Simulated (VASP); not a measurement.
Runs of VASP 6.6.1 on Co4F. The structure is that of space group P6/mmm (No. 191), or close to it. The cells are those of the table. The cell was generated, and may not be a known phase.

```csv
task,cell,k mesh,cutoff (eV),gap on the mesh (eV),pressure (GPa),moment (μB)
single point,"a = 4.018, b = 4.018, c = 4.669 Å, angles 90.0, 90.0, 120.0°, 5 atoms",6 × 6 × 4,520,none,48.8,6.34
single point,"a = 4.794, b = 4.794, c = 3.715 Å, angles 90.0, 90.0, 120.0°, 5 atoms",6 × 6 × 6,520,none,-0.1,7.97
relaxation of cell and atoms,"relaxed from a = 4.018, b = 4.018, c = 4.669 Å, angles 90.0, 90.0, 120.0°, 5 atoms",6 × 6 × 4,600,none,0.0,(a)
single point,"a = 4.794, b = 4.794, c = 3.715 Å, angles 90.0, 90.0, 120.0°, 5 atoms",6 × 6 × 4,520,none,-0.1,(b)
```

Alike in all rows: level PBE; potentials or basis VASP PAW PBE potentials, release 64 (Co, F); spin collinear, ferromagnetic start; smearing gaussian 0.1 eV.

Problem. Estimate the missing entries.

Solution. (a) 7.92; (b) 7.94.

Caveats: some runs use coarse meshes; the stress differs along the axes, from -8 to 77 GPa (at least some runs); a cell axis changed by over 15 % at a fixed basis, so the end point is rough (at least some runs).

A gap of «none» marks levels without a gap at the run's occupations.

Wall times with 5 atoms in the input: PBE single point (3 runs), 2.2 to 3.1 min each; PBE cell relaxation, 43 min. They ran on one MPI rank of Intel Xeon Platinum 8488C (Sapphire Rapids). Launch command: `mpirun -np 1 vasp_std > vasp.out`. The times give a sense of scale, and aren't a controlled comparison. The hosts were shared with other jobs.
